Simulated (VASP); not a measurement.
# P4C (I-43m) in VASP: single point with PBE

Aim: the single point of P4C with PBE.

Everything below comes from runs of VASP 6.6.1. Logs are shortened: lines on timing, memory, paths and dates and some standing lists are left out, and cuts for length are marked.

## Step 1: The cell of the first run

The structure is cubic, space group I-43m (No. 217). The conventional cell has a = 5.241 Å, b = 5.241 Å, c = 5.241 Å, α = 90.00°, β = 90.00°, γ = 90.00°. P (site symmetry 3m) has 1 C at 1.88 Å within 2.5 Å. Within 2.5 Å of C (site symmetry -43m) lie 4 P at 1.88 Å.

The cell was generated, and may not be a known phase.

## Step 2: Single point, PBE

The input, INCAR:

```
SYSTEM = P4C
ALGO     = Normal         ! electronic algorithm
EDIFF    = 1E-6           ! SCF threshold, eV
ENCUT    = 600            ! plane-wave cutoff, eV
GGA      = PE             ! functional
GGA_COMPAT= .FALSE.      
ISIF     = 2              ! what is computed and relaxed
ISMEAR   = 0              ! smearing method
LASPH    = .TRUE.         ! aspherical terms in the spheres
LCHARG   = .TRUE.         ! write CHGCAR
LELF     = .TRUE.         ! ELF
LREAL    = .FALSE.        ! projectors in reciprocal space
LVHAR    = .TRUE.       
LWAVE    = .FALSE.        ! write WAVECAR
NBANDS   = 20             ! bands
NELM     = 120            ! most SCF steps
PREC     = Accurate       ! precision mode
SIGMA    = 0.1            ! smearing width, eV
```

The input, KPOINTS:

```
k-points
0
G
  8 8 8
  0 0 0
```

The input, POSCAR:

```
P4C
1.0
   -2.6204339650      2.6204339650      2.6204339650
    2.6204339650     -2.6204339650      2.6204339650
    2.6204339650      2.6204339650     -2.6204339650
P C
4 1
Direct
    0.0000000000      0.0000000000      0.5865078949
    0.5865078949      0.0000000000      0.0000000000
    0.0000000000      0.5865078949      0.0000000000
    0.4134921051      0.4134921051      0.4134921051
    0.0000000000      0.0000000000      0.0000000000
```

Potentials or basis: VASP PAW PBE potentials, release 64 (P, C).

On the command line:

```console
$ cat potpaw_PBE.64/P/POTCAR potpaw_PBE.64/C/POTCAR > POTCAR
$ mpirun -np 1 vasp_std > vasp.out
```

OUTCAR:

```text
SYSTEM = P4C
   EDIFF = 1E-6
   ENCUT = 600
   GGA = PE
   ISIF = 2
   ISMEAR = 0
   LASPH = .TRUE.
   LREAL = .FALSE.
   NELM = 120
   PREC = Accurate

 ion  position               nearest neighbor table
   1  0.000  0.000  0.587-   5 1.88   3 2.70   4 2.70   2 2.70   2 2.70   3 2.70   4 2.70
   2  0.587  0.000  0.000-   5 1.88   1 2.70   4 2.70   3 2.70   4 2.70   1 2.70   3 2.70
   3  0.000  0.587  0.000-   5 1.88   1 2.70   4 2.70   2 2.70   1 2.70   2 2.70   4 2.70
   4  0.413  0.413  0.413-   5 1.88   3 2.70   2 2.70   1 2.70   2 2.70   3 2.70   1 2.70
   5  0.000  0.000  0.000-   1 1.88   2 1.88   3 1.88   4 1.88

  LATTYP: Found a body centered cubic cell.
 ALAT       =     5.2408679300

  Lattice vectors:

 A1 = (  -2.6204339650,   2.6204339650,   2.6204339650)
 A2 = (   2.6204339650,  -2.6204339650,   2.6204339650)
 A3 = (   2.6204339650,   2.6204339650,  -2.6204339650)

Analysis of symmetry for initial positions (statically):
=====================================================================
 Subroutine PRICEL returns:
 Original cell was already a primitive cell.

 Routine SETGRP: Setting up the symmetry group for a
 body centered cubic supercell.

 Subroutine GETGRP returns: Found 24 space group operations
 (whereof 24 operations were pure point group operations)
 out of a pool of 48 trial point group operations.

The static configuration has the point symmetry T_d .

Analysis of symmetry for dynamics (positions and initial velocities):
=====================================================================
 Subroutine PRICEL returns:
 Original cell was already a primitive cell.

 Routine SETGRP: Setting up the symmetry group for a
 body centered cubic supercell.

 Subroutine GETGRP returns: Found 24 space group operations
 (whereof 24 operations were pure point group operations)
 out of a pool of 48 trial point group operations.

The dynamic configuration has the point symmetry T_d .

 Subroutine INISYM returns: Found 24 space group operations
 (whereof 24 operations are pure point group operations),
 and found     1 'primitive' translations

----------------------------------------------------------------------------------------

                                     Primitive cell

  volume of cell :      71.9747

  direct lattice vectors                    reciprocal lattice vectors
    -2.620433965  2.620433965  2.620433965     0.000000000  0.190808090  0.190808090
     2.620433965 -2.620433965  2.620433965     0.190808090  0.000000000  0.190808090
     2.620433965  2.620433965 -2.620433965     0.190808090  0.190808090  0.000000000

  length of vectors
     4.538724765  4.538724765  4.538724765     0.269843389  0.269843389  0.269843389

  position of ions in fractional coordinates (direct lattice)
     0.000000000  0.000000000  0.586507895
     0.586507895  0.000000000  0.000000000
     0.000000000  0.586507895  0.000000000
     0.413492105  0.413492105  0.413492105
     0.000000000  0.000000000  0.000000000

  ion indices of the primitive-cell ions
   primitive index   ion index
                 1           1
                 2           2
                 3           3
                 4           4
                 5           5

----------------------------------------------------------------------------------------

 KPOINTS: k-points

Automatic generation of k-mesh.
 Grid dimensions read from file:
 generate k-points for:    8    8    8

 Generating k-lattice:

  Cartesian coordinates                     Fractional coordinates (reciprocal lattice)
     0.000000000  0.023851011  0.023851011     0.125000000  0.000000000  0.000000000
     0.023851011  0.000000000  0.023851011     0.000000000  0.125000000  0.000000000
     0.023851011  0.023851011  0.000000000     0.000000000  0.000000000  0.125000000

  Length of vectors
     0.033730424  0.033730424  0.033730424

  Shift w.r.t. Gamma in fractional coordinates (k-lattice)
     0.000000000  0.000000000  0.000000000

 Subroutine IBZKPT returns following result:
 ===========================================

 Found     29 irreducible k-points:

 Following reciprocal coordinates:
            Coordinates               Weight
  0.000000  0.000000  0.000000      1.000000
  0.125000  0.000000  0.000000     12.000000
  0.250000  0.000000  0.000000     12.000000
  0.375000  0.000000  0.000000     12.000000
  0.500000  0.000000  0.000000      6.000000
  0.125000  0.125000  0.000000     24.000000
[... 16 lines left out ...]
 -0.250000  0.250000  0.250000      6.000000
 -0.375000  0.375000  0.250000     24.000000
 [... further k-points ...]
   k-points           NKPTS =     29   k-points in BZ     NKDIM =     29   number of bands    NBANDS=     20
   number of dos      NEDOS =    301   number of ions     NIONS =      5
   total plane-waves  NPLWV =  46656
   dimension x,y,z NGX =    36 NGY =   36 NGZ =   36
   dimension x,y,z NGXF=    72 NGYF=   72 NGZF=   72
   ions per type =               4   1
   NGX,Y,Z   is equivalent  to a cutoff of  13.19, 13.19, 13.19 a.u.
   NGXF,Y,Z  is equivalent  to a cutoff of  26.37, 26.37, 26.37 a.u.
 SYSTEM =  P4C
   PREC   = accura    normal or accurate (medium, high low for compatibility)
   ISTART =      0    job   : 0-new  1-cont  2-samecut
   ICHARG =      2    charge: 1-file 2-atom 10-const
   ISPIN  =      1    spin polarized calculation?
   LNONCOLLINEAR =      F non collinear calculations
   LSORBIT =      F    spin-orbit coupling
   LASPH  =      T    aspherical Exc in radial PAW
   ENCUT  =  600.0 eV  44.10 Ry    6.64 a.u.   9.06  9.06  9.06*2*pi/ulx,y,z
   NELM   =    120;   NELMIN=  2; NELMDL= -5     # of ELM steps
   EDIFF  = 0.1E-05   stopping-criterion for ELM
   LREAL  =      F    real-space projection
   EDIFFG = 0.1E-04   stopping-criterion for IOM
   NSW    =      0    number of steps for IOM
   IBRION =     -1    ionic relax: 0-MD 1-quasi-New 2-CG
   NFREE  =      0    steps in history (QN), initial steepest desc. (CG)
   ISIF   =      2    stress and relaxation
   ISYM   =      2    0-nonsym 1-usesym 2-fastsym
   POTIM  = 0.5000    time-step for ionic-motion
   TEBEG  =    0.0;   TEEND  =   0.0 temperature during run
   PSTRESS=    0.0 pullay stress
   NELECT =      24.0000    total number of electrons
   NUPDOWN=      -1.0000    fix difference up-down
   EMIN   =  10.00;   EMAX   =-10.00  energy-range for DOS
   EFERMI =   0.00;   METHOD = LEGACY
   ISMEAR =     0;   SIGMA  =   0.10  broadening in eV -4-tet -1-fermi 0-gaus
   EFERMI_NEDOS =   21; number of points for ismear=-14 and -15
   IALGO  =     38    algorithm
   IMIX   =      4    mixing-type and parameters
     AMIX     =   0.40;   BMIX     =  1.00
     AMIX_MAG =   1.60;   BMIX_MAG =  1.00
  volume/ion in A,a.u.               =      14.39        97.14
  Fermi-wavevector in a.u.,A,eV,Ry     =   1.135234  2.145281 17.534591  1.288756
  Thomas-Fermi vector in A             =   2.271939
   LORBIT       =      0    0 simple, 1 ext, 2 COOP (PROOUT), +10 PAW based schemes
   GGA     = PE    functional components
   LHFCALC =     F    Hartree Fock is set to
   AEXX    =    0.0000 exact exchange contribution
   IVDW    =     0    specifies the selected vdW correction
   LEPSILON=     F    determine dielectric tensor
   LRPA    =     F    only Hartree local field effects (RPA)
 non-spin polarized calculation
 Gauss-broadening in eV      SIGMA  =   0.10
  energy-cutoff  :      600.00
  volume of cell :       71.97
 maximum number of plane-waves:      2454
   NGX = 19   NGY = 19   NGZ = 19

 number of electron      24.0000001 magnetization

 Free energy of the ion-electron system (eV)
  ---------------------------------------------------
  ext. energy  EPLUGINS =         0.00000000
  ---------------------------------------------------
  free energy    TOTEN  =       -26.63307344 eV

  energy without entropy =      -26.62570177  energy(sigma->0) =      -26.62938761

 E-fermi :   7.8700     XC(G=0): -10.8946

 val. band max:        7.8641623095   @ k =   0.2500   0.0000   0.0000
 cond. band min:       7.9187797937   @ k =   0.1250   0.1250   0.0000
 fundamental gap:      0.0546174842
 Fermi energy:         7.8699855102

 k-point     1 :       0.0000    0.0000    0.0000
  band No.  band energies     occupation
      1      -8.9813      2.00000
      2      -1.1736      2.00000
      3      -1.1736      2.00000
      4      -1.1736      2.00000
      5      -0.6231      2.00000
      6       1.1654      2.00000
[... 12 lines left out ...]
     19      15.8633      0.00000
     20      15.8633      0.00000

 k-point     2 :       0.1250    0.0000    0.0000
  band No.  band energies     occupation
      1      -8.8687      2.00000
      2      -2.1594      2.00000
      3      -1.5707      2.00000
      4      -1.2068      2.00000
      5      -0.1878      2.00000
      6       0.9853      2.00000
[... 12 lines left out ...]
     19      15.1281      0.00000
     20      15.2651      0.00000

 k-point     3 :       0.2500    0.0000    0.0000
  band No.  band energies     occupation
      1      -8.5534      2.00000
      2      -3.4331      2.00000
      3      -2.1527      2.00000
      4      -1.2977      2.00000
      5      -0.1798      2.00000
      6       0.6885      2.00000
[... 12 lines left out ...]
     19      14.3755      0.00000
     20      15.1691      0.00000

 k-point     4 :       0.3750    0.0000    0.0000
  band No.  band energies     occupation
      1      -8.1354      2.00000
      2      -4.4807      2.00000
      3      -2.5469      2.00000
      4      -1.4006      2.00000
      5      -0.3249      2.00000
      6       0.4956      2.00000
[... 429 lines left out ...]
 k-point    23 :      -0.2500    0.2500    0.2500
  band No.  band energies     occupation
      1      -8.1463      2.00000
      2      -3.3592      2.00000
      3      -3.1098      2.00000
      4      -3.1098      2.00000
      5       1.5186      2.00000
      6       2.3641      2.00000
[... 12 lines left out ...]
     19      14.3005      0.00000
     20      14.3005      0.00000

 k-point    24 :      -0.3750    0.3750    0.2500
  band No.  band energies     occupation
      1      -7.7543      2.00000
      2      -4.1949      2.00000
      3      -3.5056      2.00000
      4      -3.0924      2.00000
      5       1.6541      2.00000
      6       2.0998      2.00000
[... 12 lines left out ...]
     19      14.0581      0.00000
     20      14.3058      0.00000

 [... further k-points ...]

------------------------ aborting loop because EDIFF is reached ----------------------------------------

  FORCE on cell =-STRESS in cart. coord.  units (eV):
  Direction    XX          YY          ZZ          XY          YZ          ZX
  --------------------------------------------------------------------------------------
  -------------------------------------------------------------------------------------
  Total       -0.1356674     -0.1356674     -0.1356674      0.0000000     -0.0000000      0.0000000
  in kB       -3.0199970     -3.0199970     -3.0199970      0.0000000     -0.0000000      0.0000000
  external PRESSURE =      -3.0199970 kB  Pullay stress =       0.0000000 kB

 VOLUME and BASIS-vectors are now :
 -----------------------------------------------------------------------------
  energy-cutoff  :      600.00
  volume of cell :       71.97
      direct lattice vectors                 reciprocal lattice vectors
    -2.620433965  2.620433965  2.620433965     0.000000000  0.190808090  0.190808090
     2.620433965 -2.620433965  2.620433965     0.190808090  0.000000000  0.190808090
     2.620433965  2.620433965 -2.620433965     0.190808090  0.190808090  0.000000000

 POSITION                                       TOTAL-FORCE (eV/Angst)
 -----------------------------------------------------------------------------------
      1.53691      1.53691     -1.53691         0.022077      0.022077     -0.022077
     -1.53691      1.53691      1.53691        -0.022077      0.022077      0.022077
      1.53691     -1.53691      1.53691         0.022077     -0.022077      0.022077
      1.08353      1.08353      1.08353        -0.022077     -0.022077     -0.022077
      0.00000      0.00000      0.00000        -0.000000      0.000000      0.000000
 -----------------------------------------------------------------------------------
    total drift:                               -0.000001     -0.000001     -0.000002

  FREE ENERGIE OF THE ION-ELECTRON SYSTEM (eV)
  ---------------------------------------------------
  free  energy   TOTEN  =       -26.6330734390 eV

  energy  without entropy=      -26.6257017742  energy(sigma->0) =      -26.62938761
```

Wall time 21 s (1 thread of Intel Xeon 8481C, shared host); peak memory 0.21 GiB.

Results:

| Quantity | Value |
| --- | --- |
| Free energy | -26.6331 eV |
| Pressure | -0.3 GPa |
| Largest force | 0.038 eV/Å |
| Band gap on the k mesh | zero (bands 12 and 13 overlap by 2.53 eV) |

Forces on the atoms (eV/Å):
```
P    0.022  0.022 -0.022
P   -0.022  0.022  0.022
P    0.022 -0.022  0.022
P   -0.022 -0.022 -0.022
C    0.000  0.000  0.000
```

Caveat: this functional lacks dispersion, which holds the molecules together, so the pressure and a relaxed volume are unreliable.

The gap in the log of VASP goes by the Fermi energy; the results here count the filled bands.